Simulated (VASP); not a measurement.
Here is a VASP 6.6.1 calculation.

The input INCAR:

```
PREC     = Accurate       # precision mode
ENCUT    = 520            # plane-wave cutoff, eV
EDIFF    = 1E-6           # SCF threshold, eV
ISMEAR   = -1             # smearing method
SIGMA    = 0.1            # smearing width, eV
LREAL    = F              # projectors in reciprocal space
LASPH    = T              # aspherical terms in the spheres
NELM     = 100            # most SCF steps
ALGO     = Normal         # electronic algorithm
ISIF     = 2              # what is computed and relaxed
LWAVE    = F              # write WAVECAR
LCHARG   = T              # write CHGCAR
GGA      = CA             # functional
LELF     = T              # ELF
LVHAR    = T            
NBANDS   = 18             # bands
```

The input KPOINTS:

```
regular mesh
0
Gamma
  14 14 14
```

File POSCAR:

```
Lu
1.0
   -1.7231807615      1.7231807615      1.7231807615
    1.7231807615     -1.7231807615      1.7231807615
    1.7231807615      1.7231807615     -1.7231807615
Lu
1
Direct
    0.0000000000      0.0000000000      0.0000000000
```

Potentials or basis: VASP PAW PBE potentials, release 64 (Lu).

Command:

```bash
$ cat potpaw_PBE.64/Lu/POTCAR > POTCAR
$ mpirun -np 1 vasp_std > vasp.out
```

Question: Predict the pressure.

Answer: 19.2 GPa.

Question: Estimate the band gap on the k mesh.

Answer: Zero (an odd number of electrons rules out a gap without spin polarisation).

Caveat: the cell stands under pressure; the PAW data sets were made with another functional, which shifts forces and pressure a little; spin-orbit coupling is left out, which moves the levels of the heavy elements.

The LDA single point behind this took 48 s (wall time) on one MPI rank of AMD EPYC 7R43 (Zen 3). The host was shared with other jobs.
